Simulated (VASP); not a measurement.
GeCl2:

```
CELL_PARAMETERS angstrom
3.57000 0.00000 0.00000
-1.78500 3.09171 0.00000
0.00000 0.00000 5.71200
ATOMIC_POSITIONS crystal
Ge 0.00000 0.00000 0.00000
Cl 0.33333 0.66667 0.25000
Cl 0.66667 0.33333 0.75000
```

| Quantity | Value |
| --- | --- |
| Program | VASP 6.6.1 |
| Task | relaxation of cell and atoms |
| Functional | LDA |
| Potentials or basis | VASP PAW LDA potentials, release 64 (Ge_d, Cl) |
| Cutoff | 500 eV |
| k mesh | 6 × 6 × 3 |
| Occupations | fermi-dirac, width 0.02 eV |
| Spin | no spin polarisation |

At the start: pressure 9.7 GPa; volume 21.02 Å³/atom.

Question: Where does the relaxation end?

Answer: Over 11 steps the energy falls by 94.1 meV/atom and the volume is 23.60 Å³/atom (+12.3 %); space group P-3m1 (No. 164, to 0.1 Å) before and after.

Step by step:
| step | energy change (eV) | largest force (eV/Å) | pressure (GPa) | volume (Å³) |
| --- | --- | --- | --- | --- |
| 1 | 0.0000 | 1.1109 | 9.74 | 63.05 |
| 2 | -0.2268 | 0.4391 | -2.87 | 75.43 |
| 3 | -0.2712 | 0.0493 | 0.00 | 71.42 |
| 4 | -0.2747 | 0.0286 | -0.01 | 71.47 |
| 5 | -0.2805 | 0.0297 | -0.02 | 71.59 |
| 6 | -0.2809 | 0.0466 | -0.01 | 71.62 |
| 7 | -0.2812 | 0.0292 | -0.09 | 71.60 |
| 8 | -0.2815 | 0.0053 | -0.28 | 71.57 |
| 9 | -0.2816 | 0.0055 | -0.25 | 71.49 |
| 10 | -0.2819 | 0.0047 | -0.20 | 71.26 |
| 11 | -0.2822 | 0.0036 | -0.07 | 70.80 |

Final structure:
```
CELL_PARAMETERS angstrom
3.79564 0.00000 0.00000
-1.89782 3.28712 0.00000
0.00000 0.00000 5.67490
ATOMIC_POSITIONS crystal
Ge 0.00000 0.00000 0.00000
Cl 0.33333 0.66667 0.25880
Cl 0.66667 0.33333 0.74120
```

Run time: the LDA cell relaxation behind this (3 atoms in its input) took 3.8 min of wall time on one MPI rank of Intel Xeon 8259CL. The command was `mpirun -np 1 vasp_std > vasp.out`. The host was shared with other jobs.
